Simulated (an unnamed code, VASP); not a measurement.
One calculation of NaB, two programs

```
Na B
1.0
     3.60538    0.00000    0.00000
     0.00000    3.60538    0.00000
     0.00000    0.00000    3.60538
Na B
1 1
Cartesian
  1.8027 1.8027 1.8027
  0.0000 0.0000 0.0000
```

Alike in both runs: task relaxation of cell and atoms; functional PBE; k mesh 6 × 6 × 6; occupations gaussian, width 0.1 eV; no spin polarisation.

```csv
,VASP,unnamed code
version,VASP 6.6.1,unnamed code
potentials or method,"VASP PAW PBE potentials, release 64 (Na_sv, B), cutoff 970 eV","scalar-relativistic, plane waves, PAW"
valence electrons in the cell,12,12
```

|  | VASP | unnamed code | unnamed code less VASP |
| --- | --- | --- | --- |
| gap on the k mesh at the Fermi level, each at its own relaxed structure (eV) | none | none | - |
| relaxed volume (Å³/atom) | 15.52 | 15.49 | -0.024 |
| relaxed cell length with the largest relative difference (Å) | 3.142 | 3.141 | -0.0016 |

A gap of «none» marks a metal or a gap that the smearing closes.

Noted on VASP's run: the volume moved by over 15 %.

Run times:

- unnamed code: 4.9 s of wall time on 1 thread of an Arm Neoverse V1, started by `dft run input.yaml --threads 1 --pin off --max-ram 2560MiB --backend cpu --events-out ev --progress --plain --runs-dir out`.

Each run was timed once on a shared host, so it is rough. The unnamed code's time covers its whole relaxation, of 6 steps. The unnamed code was a development build.
